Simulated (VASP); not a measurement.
Write the native input for VASP 6.6.1 that does the following.

```
Task                   : single point
Functional             : LDA
Potentials or basis    : VASP PAW LDA potentials, release 64 (Ta_pv)
Cutoff                 : 500 eV
k mesh                 : 16 × 16 × 16
Occupations            : fermi-dirac, width 0.1 eV
Spin                   : no spin polarisation
Dipole correction      : no
Further INCAR settings : ALGO = Normal; EDIFF = 1e-06; NBANDS = 12
```

The structure of Ta lies in POSCAR:

```
Ta
1.0
    0.0000000000      2.0713815501      2.0713815501
    2.0713815501      0.0000000000      2.0713815501
    2.0713815501      2.0713815501      0.0000000000
Ta
1
Direct
    0.0000000000      0.0000000000      0.0000000000
```

This isn't the form of Ta at room conditions, which is bcc.

The input as run:

INCAR

```
PREC = Accurate
ENCUT = 500
EDIFF = 1E-6
ISMEAR = -1
SIGMA = 0.1
LREAL = False
LASPH = True
NELM = 120
ALGO = Normal
ISIF = 2
LWAVE = False
LCHARG = False
GGA = CA
NBANDS = 12
GGA_COMPAT = False
```

KPOINTS

```
regular mesh
0
Gamma
  16 16 16
```

Potentials or basis: VASP PAW LDA potentials, release 64 (Ta_pv).

Launch:

```bash
$ cat potpaw_LDA.64/Ta_pv/POTCAR > POTCAR
$ mpirun -np 1 vasp_std > vasp.out
```

Results of the run:

```json
{
  "Pressure": "0.7 GPa",
  "Band gap on the k mesh": "zero (an odd number of electrons rules out a gap without spin polarisation)"
}
```

Caveat: spin-orbit coupling is left out, which moves the levels of the heavy elements.

Wall time 17 s on 1 thread of Intel Xeon 8481C, with other jobs on the host, peak memory 0.15 GiB.
